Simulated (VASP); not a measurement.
Set up this calculation in VASP 6.6.1, as the native input.

```
Task                   : single point
Functional             : PBEsol
Potentials or basis    : VASP PAW PBE potentials, release 64 (Mo_sv, S)
Cutoff                 : 520 eV
k mesh                 : 10 × 10 × 10
Occupations            : fermi-dirac, width 0.05 eV
Spin                   : no spin polarisation
Hubbard terms          : Mo d U = 8.0 eV
Dipole correction      : no
Further INCAR settings : ALGO = Normal; EDIFF = 1e-06; NBANDS = 20
```

The structure of MoS2 lies in POSCAR:

```
MoS2
1.0
    1.5800000000      0.9122134253      6.1500000000
   -1.5800000000      0.9122134253      6.1500000000
    0.0000000000     -1.8244268506      6.1500000000
Mo S
1 2
Direct
    0.0000000000      0.0000000000      0.0000000000
    0.4170000000      0.4170000000      0.4170000000
    0.2500000000      0.2500000000      0.2500000000
```

These files were run (other wordings do the same):

INCAR

```
  PREC = Accurate
  ENCUT = 520
  EDIFF = 1E-6
  ISMEAR = -1
  SIGMA = 0.05
  LREAL = False
  LASPH = True
  NELM = 150
  ALGO = Normal
  ISIF = 2
  LWAVE = False
  LCHARG = False
  LMAXMIX = 4
  LDAU = True
  LDAUTYPE = 2
  LDAUL = 2 -1
  LDAUU = 8 0
  LDAUJ = 0 0
  LDAUPRINT = 1
  GGA = PS
  NBANDS = 20
```

KPOINTS

```
regular mesh
0
Gamma
  10 10 10
```

Potentials or basis: VASP PAW PBE potentials, release 64 (Mo_sv, S).

The run is started by

```bash
$ cat potpaw_PBE.64/Mo_sv/POTCAR potpaw_PBE.64/S/POTCAR > POTCAR
$ mpirun -np 1 vasp_std > vasp.out
```

It gave:

```json
{
 "Pressure": "5.9 GPa",
 "Largest force": "0.867 eV/Å",
 "Band gap on the k mesh": "0.97 eV (least direct gap 1.68 eV)"
}
```

Caveat: the cell stands under pressure; the PAW data sets were made with another functional, which shifts forces and pressure a little.

Wall time 4.4 min on 1 thread of Intel(R) Xeon(R) 6975P-C (Granite Rapids), with other jobs on the host, peak memory 0.37 GiB.
